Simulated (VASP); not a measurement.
Here is a VASP 6.6.1 calculation.

Contents of INCAR:

```
SYSTEM = Cr
  ALGO = Normal
  EDIFF = 1E-7
  ENCUT = 520
  GGA = PE
  ISIF = 2
  ISMEAR = -1
  LASPH = .True.
  LCHARG = .True.
  LELF = .True.
  LREAL = .False.
  LVHAR = .True.
  LWAVE = .False.
  NBANDS = 12
  NELM = 80
  PREC = Accurate
  SIGMA = 0.1
```

The input KPOINTS:

```
k-points
0
Gamma
  17 17 17
  0 0 0
```

Contents of POSCAR:

```
Cr
1.0
    0.0000000000      1.8820101779      1.8820101779
    1.8820101779      0.0000000000      1.8820101779
    1.8820101779      1.8820101779      0.0000000000
Cr
1
Direct
    0.0000000000      0.0000000000      0.0000000000
```

Potentials or basis: VASP PAW PBE potentials, release 64 (Cr_pv).

The run is started by

```bash
$ cat potpaw_PBE.64/Cr_pv/POTCAR > POTCAR
$ mpirun -np 1 vasp_std > vasp.out
```

Estimate the band gap on the k mesh.

zero (band 6 reaches 10.95 eV, above the bottom of band 7 at 8.49 eV).

What does it give for the pressure?

-21.4 GPa.

Caveat: the run has no spin polarisation. Spin polarisation is off, so any magnetic state and its effect on volume and gap are missing.

Timing: the PBE single point behind this took 16 s on one MPI rank of Intel Xeon 6975P-C. The host was shared with other jobs.
